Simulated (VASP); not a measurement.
Wanted: the native input for a VASP 6.6.1 run.

```
Task                   : single point
Functional             : PBE
Dispersion             : D3(BJ)
Potentials or basis    : VASP PAW PBE potentials, release 64 (Cs_sv, H, S)
Cutoff                 : 520 eV
k mesh                 : 1 × 1 × 1
Occupations            : fermi-dirac, width 0.05 eV
Spin                   : no spin polarisation
Dipole correction      : no
Further INCAR settings : LREAL = Auto; ALGO = Normal; EDIFF = 1e-07; NBANDS = 82
```

The structure of CsHS lies in POSCAR:

```
CsHS
1.0
    8.3099230000      0.0000000000      0.0000000000
    0.0000000000      8.3099230000      0.0000000000
    0.0000000000      0.0000000000      9.1628880000
Cs H S
8 8 8
Direct
    0.4128317434     -0.0345610904      0.3100987374
   -0.0799165046      0.0815771698      0.2355370927
    0.0564505832     -0.0439715266      0.7977834063
   -0.0219857633      0.4790537770      0.2160781623
    0.0544168700      0.5359496111      0.7590947308
    0.5422312577      0.4957205981      0.7617576467
    0.5458293657      0.5053235752      0.1725547666
    0.4601005328     -0.0171602071      0.7428989637
    0.1706875022      0.2919040285     -0.0877125203
    0.3223856587      0.6266604396      0.4410072458
    0.2086782272      0.8688889175      0.0951446749
    0.2392320603      0.4475372395      0.5555126288
    0.7992733507      0.6650723478      0.5340674250
    0.8325227562      0.1876792360     -0.2632685241
    0.6795730839      0.2793287014      0.5155798041
    0.6799220643      0.8468911204     -0.0133036658
    0.7666256354      0.1986420331     -0.1116787633
    0.2370780090      0.2016865860      0.0141440122
    0.3030593665      0.3057068038      0.5475238811
    0.8386238958      0.3007368420      0.5093154036
    0.1966805228      0.7078043924      0.4818349848
    0.7048200086      0.7907293485      0.5067288829
    0.7928593322      0.7439659790      0.0278296537
    0.2869701681      0.7359634981      0.0486309557
```

The input as run:

INCAR

```
PREC = Accurate
ENCUT = 520
EDIFF = 1E-7
ISMEAR = -1
SIGMA = 0.05
LREAL = Auto
LASPH = True
NELM = 80
ALGO = Normal
ISIF = 2
LWAVE = False
LCHARG = False
GGA = PE
IVDW = 12
NBANDS = 82
```

KPOINTS

```
regular mesh
0
Gamma
  1 1 1
```

Potentials or basis: VASP PAW PBE potentials, release 64 (Cs_sv, H, S).

The run is started by

```sh
$ cat potpaw_PBE.64/Cs_sv/POTCAR potpaw_PBE.64/H/POTCAR potpaw_PBE.64/S/POTCAR > POTCAR
$ mpirun -np 1 vasp_gam > vasp.out
```

Results of the run:

```
Pressure                   : 2.8 GPa
Largest force              : 2.305 eV/Å
Dispersion energy per atom : -0.165 eV
```

Caveat: the k points lie up to 0.76 Å⁻¹ apart; forces of over 1 eV/Å act on the atoms, so gaps and moduli don't describe the material at rest.

Wall time 2.1 min on 1 thread of Intel(R) Xeon(R) Platinum 8259CL CPU @ 2.50GHz (Skylake/Cascade Lake), on a shared host, peak memory 0.56 GiB.
